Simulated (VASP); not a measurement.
# Al4N in VASP: a series of runs

Al4N is run at these levels: PBEsol; tasks: single point.

Everything below comes from runs of VASP 6.6.1. Logs are shortened: lines on timing, memory, paths and dates and some standing lists are left out, and cuts for length are marked.

### 1 The cell of the first run

The cell holds a slab with vacuum, 5 atoms: a = 2.839 Å, b = 4.015 Å, c = 19.716 Å, α = 90.00°, β = 90.00°, γ = 90.00°.

### 2 Single point, PBEsol

INCAR

```
SYSTEM = Al4N
PREC = Accurate ; ENCUT = 520
EDIFF = 1E-6 ; ISMEAR = 0
SIGMA = 0.1 ; LREAL = .FALSE.
LASPH = .TRUE. ; NELM = 120
ALGO = Normal ; ISIF = 2
LWAVE = .FALSE. ; LCHARG = .FALSE.
LDIPOL = .TRUE. ; IDIPOL = 3
DIPOL = 0.5 0.5 0.347 ; GGA = PS
NBANDS = 16 ; GGA_COMPAT = .FALSE.
NELMDL = -8
```

KPOINTS

```
regular mesh
0
G
  9 7 1
  0 0 0
```

POSCAR

```
Al4N
1.0
    2.8390753335      0.0000000000      0.0000000000
    0.0000000000      4.0150588412      0.0000000000
    0.0000000000      0.0000000000     19.7163007569
Al N
4 1
Direct
    0.5000000000      0.5000000000      0.2028778141
    0.0000000000      0.0000000000      0.2748759888
    0.5000000000      0.5000000000      0.3489712104
    0.0000000000      0.0000000000      0.4167262844
    0.3333333333      0.0000000000      0.4900707553
```

Potentials or basis: VASP PAW PBE potentials, release 64 (Al, N).

Started as:

```console
> cat potpaw_PBE.64/Al/POTCAR potpaw_PBE.64/N/POTCAR > POTCAR
> mpirun -np 1 vasp_std > vasp.out
```

OUTCAR:

```text
SYSTEM = Al4N
   PREC = Accurate
   ENCUT = 520
   EDIFF = 1E-6
   ISMEAR = 0
   LREAL = .FALSE.
   LASPH = .TRUE.
   NELM = 120
   ISIF = 2
   GGA = PS
   NELMDL = -8

 ion  position               nearest neighbor table
   1  0.500  0.500  0.203-   2 2.84   2 2.84   2 2.84   2 2.84   3 2.88
   2  0.000  0.000  0.275-   4 2.80   1 2.84   1 2.84   1 2.84   1 2.84   3 2.86   3 2.86   3 2.86
                             3 2.86
   3  0.500  0.500  0.349-   4 2.80   4 2.80   4 2.80   4 2.80   2 2.86   2 2.86   2 2.86   2 2.86
                             1 2.88
   4  0.000  0.000  0.417-   5 1.73   5 2.38   2 2.80   3 2.80   3 2.80   3 2.80   3 2.80
   5  0.333  0.000  0.490-   4 1.73   4 2.38

  LATTYP: Found a simple orthorhombic cell.
 ALAT       =     2.8390753335
 B/A-ratio  =     1.4142135624
 C/A-ratio  =     6.9446204982

  Lattice vectors:

 A1 = (   2.8390753335,   0.0000000000,   0.0000000000)
 A2 = (   0.0000000000,   4.0150588412,   0.0000000000)
 A3 = (   0.0000000000,   0.0000000000,  19.7163007569)

Analysis of symmetry for initial positions (statically):
=====================================================================
 Subroutine PRICEL returns:
 Original cell was already a primitive cell.

 Routine SETGRP: Setting up the symmetry group for a
 simple orthorhombic supercell.

 Subroutine GETGRP returns: Found  2 space group operations
 (whereof  2 operations were pure point group operations)
 out of a pool of  8 trial point group operations.

The static configuration has the point symmetry C_1h.

Analysis of symmetry for dynamics (positions and initial velocities):
=====================================================================
 Subroutine PRICEL returns:
 Original cell was already a primitive cell.

 Routine SETGRP: Setting up the symmetry group for a
 simple orthorhombic supercell.

 Subroutine GETGRP returns: Found  2 space group operations
 (whereof  2 operations were pure point group operations)
 out of a pool of  8 trial point group operations.

The dynamic configuration has the point symmetry C_1h.

 Subroutine INISYM returns: Found  2 space group operations
 (whereof  2 operations are pure point group operations),
 and found     1 'primitive' translations

----------------------------------------------------------------------------------------

                                     Primitive cell
[... 99 lines left out ...]
   ISYM   =      2    0-nonsym 1-usesym 2-fastsym
   POTIM  = 0.5000    time-step for ionic-motion
   TEBEG  =    0.0;   TEEND  =   0.0 temperature during run
   PSTRESS=    0.0 pullay stress
   NELECT =      17.0000    total number of electrons
   NUPDOWN=      -1.0000    fix difference up-down
   EMIN   =  10.00;   EMAX   =-10.00  energy-range for DOS
   EFERMI =   0.00;   METHOD = LEGACY
   ISMEAR =     0;   SIGMA  =   0.10  broadening in eV -4-tet -1-fermi 0-gaus
   EFERMI_NEDOS =   21; number of points for ismear=-14 and -15
   IALGO  =     38    algorithm
   IMIX   =      4    mixing-type and parameters
     AMIX     =   0.40;   BMIX     =  1.00
     AMIX_MAG =   1.60;   BMIX_MAG =  1.00
  volume/ion in A,a.u.               =      44.95       303.33
  Fermi-wavevector in a.u.,A,eV,Ry     =   0.692351  1.308354  6.521953  0.479350
  Thomas-Fermi vector in A             =   1.774259
   LORBIT       =      0    0 simple, 1 ext, 2 COOP (PROOUT), +10 PAW based schemes
   GGA     = PS    functional components
   LHFCALC =     F    Hartree Fock is set to
   AEXX    =    0.0000 exact exchange contribution
   IVDW    =     0    specifies the selected vdW correction
   LEPSILON=     F    determine dielectric tensor
   LRPA    =     F    only Hartree local field effects (RPA)
 non-spin polarized calculation
 Gauss-broadening in eV      SIGMA  =   0.10
  energy-cutoff  :      520.00
  volume of cell :      224.75
 maximum number of plane-waves:      6077
 NGX is ok and might be reduce to    24
   NGX = 11   NGY = 15   NGZ = 73

 number of electron      16.9999999 magnetization

 dipolmoment           0.000000      0.000000      0.252284 electrons x Angstroem

 Free energy of the ion-electron system (eV)
  ---------------------------------------------------
  ext. energy  EPLUGINS =         0.00000000
  ---------------------------------------------------
  free energy    TOTEN  =       -20.69530015 eV

  energy without entropy =      -20.66863784  energy(sigma->0) =      -20.68196899

 E-fermi :  -1.8304     XC(G=0):  -4.3755

 val. band max:       -1.9074015198   @ k =   0.4444   0.4286   0.0000
 cond. band min:      -1.8251176705   @ k =   0.1111   0.1429   0.0000
 fundamental gap:      0.0822838493
 Fermi energy:        -1.8303738007

 k-point     1 :       0.0000    0.0000    0.0000
  band No.  band energies     occupation
      1     -15.0018      2.00000
      2     -11.8940      2.00000
      3      -9.1320      2.00000
      4      -5.5268      2.00000
      5      -3.9324      2.00000
      6      -3.1183      2.00000
[... 357 lines left out ...]
      3      -5.7420      2.00000
      4      -5.2634      2.00000
      5      -4.6785      2.00000
      6      -4.1405      2.00000
[... 8 lines left out ...]
     15       1.7442      0.00000
     16       3.6151      0.00000

------------------------ aborting loop because EDIFF is reached ----------------------------------------

 vacuum level on the upper side and lower side of the slab       (xc-potential included)         1.930        -1.968

  FORCE on cell =-STRESS in cart. coord.  units (eV):
  Direction    XX          YY          ZZ          XY          YZ          ZX
  --------------------------------------------------------------------------------------
  -------------------------------------------------------------------------------------
  Total       -3.5382789     -0.1373083     -0.1805028      0.0000000      0.0000000      4.0401456
  in kB      -25.2236757     -0.9788432     -1.2867678      0.0000000      0.0000000     28.8013825
  external PRESSURE =      -9.1630956 kB  Pullay stress =       0.0000000 kB

 VOLUME and BASIS-vectors are now :
 -----------------------------------------------------------------------------
  energy-cutoff  :      520.00
  volume of cell :      224.75
      direct lattice vectors                 reciprocal lattice vectors
     2.839075333  0.000000000  0.000000000     0.352227357  0.000000000  0.000000000
     0.000000000  4.015058841  0.000000000     0.000000000  0.249062352  0.000000000
     0.000000000  0.000000000 19.716300757     0.000000000  0.000000000  0.050719454

 POSITION                                       TOTAL-FORCE (eV/Angst)
 -----------------------------------------------------------------------------------
      1.41954      2.00753      4.00000        -0.009356      0.000000      0.241257
      0.00000      0.00000      5.41954        -0.002492      0.000000     -0.218389
      1.41954      2.00753      6.88042        -0.108403      0.000000     -0.121406
      0.00000      0.00000      8.21630        -2.541374      0.000000      0.061572
      0.94636      0.00000      9.66238         2.661624      0.000000      0.036966
 -----------------------------------------------------------------------------------
    total drift:                               -0.000030      0.000000     -0.000085

  FREE ENERGIE OF THE ION-ELECTRON SYSTEM (eV)
  ---------------------------------------------------
  free  energy   TOTEN  =       -20.6953001482 eV

  energy  without entropy=      -20.6686378383  energy(sigma->0) =      -20.68196899

 vacuum level on the upper side and lower side of the slab         6.382         2.375
```

OSZICAR:

```text
N       E                     dE             d eps       ncg     rms          rms(c)
DAV:   1     0.683478295377E+02    0.68348E+02   -0.51823E+03   640   0.732E+02
DAV:   2    -0.114969862163E+02   -0.79845E+02   -0.72655E+02   928   0.140E+02
DAV:   3    -0.240355459771E+02   -0.12539E+02   -0.11398E+02   808   0.515E+01
[... 21 lines left out ...]
DAV:  25    -0.206952824586E+02   -0.96502E-05   -0.62015E-07   712   0.353E-03    0.155E-03
DAV:  26    -0.206952934240E+02   -0.10965E-04   -0.40624E-07   600   0.268E-03    0.127E-03
DAV:  27    -0.206952974061E+02   -0.39821E-05   -0.11578E-07   584   0.157E-03    0.904E-04
DAV:  28    -0.206952999754E+02   -0.25693E-05   -0.11528E-07   584   0.154E-03    0.707E-04
DAV:  29    -0.206953001482E+02   -0.17278E-06   -0.24814E-08   536   0.974E-04
   1 F= -.20695300E+02 E0= -.20681969E+02  d E =-.266623E-01
```

stdout:

```text
POSCAR found type information on POSCAR AlN
 POSCAR found :  2 types and       5 ions
 scaLAPACK will be used
 -----------------------------------------------------------------------------
|                                                                             |
|                                                                             |
|     You enforced a specific xc type in the INCAR file but a different       |
|     I HOPE YOU KNOW WHAT YOU ARE DOING!                                     |
|                                                                             |
 -----------------------------------------------------------------------------

 LDA part: xc-table for (Slater+PW92), standard interpolation
 POSCAR, INCAR and KPOINTS ok, starting setup
 FFT: planning ... GRIDC
 FFT: planning ... GRID_SOFT
 FFT: planning ... GRID
 WAVECAR not read
 entering main loop
```

Run time: 2.6 min. Hardware: 1 thread of Intel Xeon 8481C, shared host; peak memory 0.35 GiB.

Results:

```yaml
Free_energy: -20.6953 eV
Largest_force: 2.662 eV/Å
Band_gap_on_the_k_mesh: zero (an odd number of electrons rules out a gap without spin polarisation)
```

Forces in eV/Å, atoms in the order of the input:
```
Al  -0.009  0.000  0.241
Al  -0.002  0.000 -0.218
Al  -0.108  0.000 -0.121
Al  -2.541  0.000  0.062
N    2.662  0.000  0.037
```

Caveat: the PAW data sets were made with another functional, which shifts forces and pressure a little.

### 3 Single point, PBEsol

INCAR

```
ALGO = Normal
DIPOL = 0.5 0.5 0.336
EDIFF = 1E-6
ENCUT = 520
GGA = PS
GGA_COMPAT = False
IDIPOL = 3
ISIF = 2
ISMEAR = 0
LASPH = True
LCHARG = False
LDIPOL = True
LREAL = False
LWAVE = False
NBANDS = 16
NELM = 120
NELMDL = -8
PREC = Accurate
SIGMA = 0.1
```

KPOINTS

```
k-points
0
Gamma
  9 7 1
```

Edit POSCAR of step 2 so:

```diff
@@ -12,2 +12,2 @@
     0.0000000000      0.0000000000      0.4167262844
-    0.3333333333      0.0000000000      0.4900707553
+    0.3333333333      0.5000000000      0.4361782218
```

Potentials or basis: VASP PAW PBE potentials, release 64 (Al, N).

Started as:

```console
> cat potpaw_PBE.64/Al/POTCAR potpaw_PBE.64/N/POTCAR > POTCAR
> mpirun -np 1 vasp_std > vasp.out
```

It took 2.3 min on 1 thread of Intel Xeon 8481C, shared host; peak memory 0.34 GiB.

Results (log left out):

```yaml
Free_energy: -22.7085 eV
Largest_force: 1.561 eV/Å
Band_gap_on_the_k_mesh: zero (an odd number of electrons rules out a gap without spin polarisation)
```

Forces on the atoms (eV/Å):
```
Al   0.101  0.000  0.309
Al  -0.185  0.000 -0.016
Al   0.558  0.000 -1.458
Al   0.765  0.000  1.104
N   -1.239  0.000  0.061
```

Levels at points of the mesh, in eV from the Fermi level:
```csv
k point,band 5,band 6,band 7,band 8,band 9,band 10,band 11,band 12
"(0.00, 0.00, 0.00)",-3.43,-3.20,-1.47,-0.35,0.03,0.12,1.79,2.84
```

Caveat: the PAW data sets were made with another functional, which shifts forces and pressure a little.

### 4 Single point, PBEsol

INCAR

```
SYSTEM = Al4N
  PREC = Accurate
  ENCUT = 520
  EDIFF = 1E-6
  ISMEAR = 0
  SIGMA = 0.1
  LREAL = .FALSE.
  LASPH = .TRUE.
  NELM = 120
  ALGO = Normal
  ISIF = 2
  LWAVE = .FALSE.
  LCHARG = .FALSE.
  LDIPOL = .TRUE.
  IDIPOL = 3
  DIPOL = 0.5 0.5 0.349
  GGA = PS
  NBANDS = 16
  GGA_COMPAT = .FALSE.
  NELMDL = -8
```

KPOINTS

```
Automatic mesh
0
G
  9 7 1
  0 0 0
```

Edit POSCAR of step 3 so:

```diff
@@ -12,2 +12,2 @@
     0.0000000000      0.0000000000      0.4167262844
-    0.3333333333      0.5000000000      0.4361782218
+    0.1666666667      0.0000000000      0.5035104511
```

Started as:

```console
> cat potpaw_PBE.64/Al/POTCAR potpaw_PBE.64/N/POTCAR > POTCAR
> mpirun -np 1 vasp_std > vasp.out
```

It took 1.9 min on 1 thread of Intel Xeon (Emerald Rapids), shared host; peak memory 0.35 GiB.

It converged, with:

```yaml
Free_energy: -19.9416 eV
Largest_force: 0.923 eV/Å
Band_gap_on_the_k_mesh: zero (an odd number of electrons rules out a gap without spin polarisation)
```

Forces in eV/Å, atoms in the order of the input:
```
Al   0.017  0.000  0.329
Al  -0.004  0.000 -0.236
Al  -0.052  0.000 -0.153
Al  -0.884  0.000  0.011
N    0.922  0.000  0.049
```

Levels at points of the mesh, in eV from the Fermi level:
```csv
k point,band 6,band 7,band 8,band 9,band 10,band 11
"(0.00, 0.00, 0.00)",-1.46,-0.60,-0.46,0.52,0.83,1.31
```

Caveat: the PAW data sets were made with another functional, which shifts forces and pressure a little.

### 5 Single point, PBEsol

INCAR

```
SYSTEM = Al4N
PREC = Accurate
ENCUT = 520
EDIFF = 1E-6
ISMEAR = 0
SIGMA = 0.1
LREAL = .False.
LASPH = .True.
NELM = 120
ALGO = Normal
ISIF = 2
LWAVE = .False.
LCHARG = .False.
LDIPOL = .True.
IDIPOL = 3
DIPOL = 0.5 0.5 0.336
GGA = PS
NBANDS = 16
GGA_COMPAT = .False.
NELMDL = -8
```

KPOINTS

```
regular mesh
0
Gamma
  9 7 1
  0 0 0
```

Edit POSCAR of step 4 so:

```diff
@@ -12,2 +12,2 @@
     0.0000000000      0.0000000000      0.4167262844
-    0.1666666667      0.0000000000      0.5035104511
+    0.5000000000      0.2000000000      0.4351885661
```

Potentials or basis: VASP PAW PBE potentials, release 64 (Al, N).

Started as:

```console
> cat potpaw_PBE.64/Al/POTCAR potpaw_PBE.64/N/POTCAR > POTCAR
> mpirun -np 1 vasp_std > vasp.out
```

OUTCAR:

```text
SYSTEM = Al4N
   PREC = Accurate
   ENCUT = 520
   EDIFF = 1E-6
   ISMEAR = 0
   LREAL = .False.
   LASPH = .True.
   NELM = 120
   ISIF = 2
   GGA = PS
   NELMDL = -8

 ion  position               nearest neighbor table
   1  0.500  0.500  0.203-   2 2.84   2 2.84   2 2.84   2 2.84   3 2.88
   2  0.000  0.000  0.275-   4 2.80   1 2.84   1 2.84   1 2.84   1 2.84   3 2.86   3 2.86   3 2.86
                             3 2.86
   3  0.500  0.500  0.349-   5 2.08   4 2.80   4 2.80   4 2.80   4 2.80   2 2.86   2 2.86   2 2.86
                             2 2.86   1 2.88
   4  0.000  0.000  0.417-   5 1.67   5 1.67   2 2.80   3 2.80   3 2.80   3 2.80   3 2.80
   5  0.500  0.200  0.435-   4 1.67   4 1.67   3 2.08

  LATTYP: Found a simple orthorhombic cell.
 ALAT       =     2.8390753335
 B/A-ratio  =     1.4142135624
 C/A-ratio  =     6.9446204982

  Lattice vectors:

 A1 = (   2.8390753335,   0.0000000000,   0.0000000000)
 A2 = (   0.0000000000,   4.0150588412,   0.0000000000)
 A3 = (   0.0000000000,   0.0000000000,  19.7163007569)

Analysis of symmetry for initial positions (statically):
[... 188 lines left out ...]
      1     -15.9378      2.00000
      2     -10.4696      2.00000
      3      -7.3971      2.00000
      4      -4.8301      2.00000
      5      -3.7970      2.00000
      6      -3.4053      2.00000
[... 357 lines left out ...]
      3      -5.6778      2.00000
      4      -4.8342      2.00000
      5      -4.2328      2.00000
      6      -3.4088      2.00000
[... 8 lines left out ...]
     15       4.2428      0.00000
     16       5.3333      0.00000

------------------------ aborting loop because EDIFF is reached ----------------------------------------

 vacuum level on the upper side and lower side of the slab       (xc-potential included)         0.408        -0.630

  FORCE on cell =-STRESS in cart. coord.  units (eV):
  Direction    XX          YY          ZZ          XY          YZ          ZX
  --------------------------------------------------------------------------------------
  -------------------------------------------------------------------------------------
  Total       10.2797145      1.2508805     -0.9809880      0.0000000      2.3986008      0.0000000
  in kB       73.2820094      8.9172743     -6.9932653      0.0000000     17.0991409      0.0000000
  external PRESSURE =      25.0686728 kB  Pullay stress =       0.0000000 kB

 VOLUME and BASIS-vectors are now :
 -----------------------------------------------------------------------------
  energy-cutoff  :      520.00
  volume of cell :      224.75
      direct lattice vectors                 reciprocal lattice vectors
     2.839075333  0.000000000  0.000000000     0.352227357  0.000000000  0.000000000
     0.000000000  4.015058841  0.000000000     0.000000000  0.249062352  0.000000000
     0.000000000  0.000000000 19.716300757     0.000000000  0.000000000  0.050719454

 POSITION                                       TOTAL-FORCE (eV/Angst)
 -----------------------------------------------------------------------------------
      1.41954      2.00753      4.00000         0.000000      0.053961      0.330245
      0.00000      0.00000      5.41954         0.000000     -0.114938     -0.519749
      1.41954      2.00753      6.88042         0.000000     -0.802261      0.776904
      0.00000      0.00000      8.21630         0.000000     -2.525459     -0.614696
      1.41954      0.80301      8.58031         0.000000      3.388696      0.027297
 -----------------------------------------------------------------------------------
    total drift:                                0.000000     -0.000073     -0.000061

  FREE ENERGIE OF THE ION-ELECTRON SYSTEM (eV)
  ---------------------------------------------------
  free  energy   TOTEN  =       -23.6070600678 eV

  energy  without entropy=      -23.5959134656  energy(sigma->0) =      -23.60148677

 vacuum level on the upper side and lower side of the slab         4.347         3.257
```

OSZICAR:

```text
N       E                     dE             d eps       ncg     rms          rms(c)
DAV:   1     0.835751637232E+02    0.83575E+02   -0.52622E+03   640   0.733E+02
DAV:   2    -0.132649526680E+02   -0.96840E+02   -0.86845E+02   920   0.150E+02
DAV:   3    -0.284092740535E+02   -0.15144E+02   -0.14772E+02   888   0.624E+01
[... 19 lines left out ...]
DAV:  23    -0.236069987431E+02   -0.71671E-04   -0.67194E-06   792   0.108E-02    0.241E-03
DAV:  24    -0.236070371047E+02   -0.38362E-04   -0.30925E-06   776   0.625E-03    0.166E-03
DAV:  25    -0.236070576186E+02   -0.20514E-04   -0.20571E-06   752   0.426E-03    0.742E-04
DAV:  26    -0.236070594520E+02   -0.18335E-05   -0.19630E-07   704   0.225E-03    0.338E-04
DAV:  27    -0.236070600678E+02   -0.61579E-06   -0.63132E-08   616   0.135E-03
   1 F= -.23607060E+02 E0= -.23601487E+02  d E =-.111466E-01
```

stdout:

```text
POSCAR found type information on POSCAR AlN
 POSCAR found :  2 types and       5 ions
 scaLAPACK will be used
 -----------------------------------------------------------------------------
|                                                                             |
|                                                                             |
|     You enforced a specific xc type in the INCAR file but a different       |
|     I HOPE YOU KNOW WHAT YOU ARE DOING!                                     |
|                                                                             |
 -----------------------------------------------------------------------------

 LDA part: xc-table for (Slater+PW92), standard interpolation
 POSCAR, INCAR and KPOINTS ok, starting setup
 FFT: planning ... GRIDC
 FFT: planning ... GRID_SOFT
 FFT: planning ... GRID
 WAVECAR not read
 entering main loop
```

Wall time 2.3 min (1 thread of Intel Xeon (Emerald Rapids), shared host); peak memory 0.34 GiB.

What came out:

```yaml
Free_energy: -23.6071 eV
Largest_force: 3.389 eV/Å
Band_gap_on_the_k_mesh: zero (an odd number of electrons rules out a gap without spin polarisation)
```

Forces on the atoms (eV/Å):
```
Al   0.000  0.054  0.330
Al   0.000 -0.115 -0.520
Al   0.000 -0.802  0.777
Al   0.000 -2.525 -0.615
N    0.000  3.389  0.027
```

Levels at points of the mesh, in eV from the Fermi level:
```csv
k point,band 6,band 7,band 8,band 9,band 10,band 11
"(0.00, 0.00, 0.00)",-2.83,-2.21,-1.20,-0.01,0.22,2.15
```

Caveat: the PAW data sets were made with another functional, which shifts forces and pressure a little.

### 6 Summary

| cell | gap on the mesh (eV) | largest force (eV/Å) |
| --- | --- | --- |
| as given, atomic positions A | none | 2.66 |
| as given, atomic positions B | none | 1.56 |
| as given, atomic positions C | none | 0.92 |
| as given, atomic positions D | none | 3.39 |

Alike in all rows: task single point; level PBEsol; potentials or basis VASP PAW PBE potentials, release 64 (Al, N); no spin polarisation; k mesh 9 × 7 × 1; cutoff (eV) 520; smearing gaussian 0.1 eV.

Caveats: the PAW data sets were made with another functional, which shifts forces and pressure a little.

Absolute energies hang on the potentials; compare differences alone.

The gap in the log of VASP goes by the Fermi energy; the results here count the filled bands.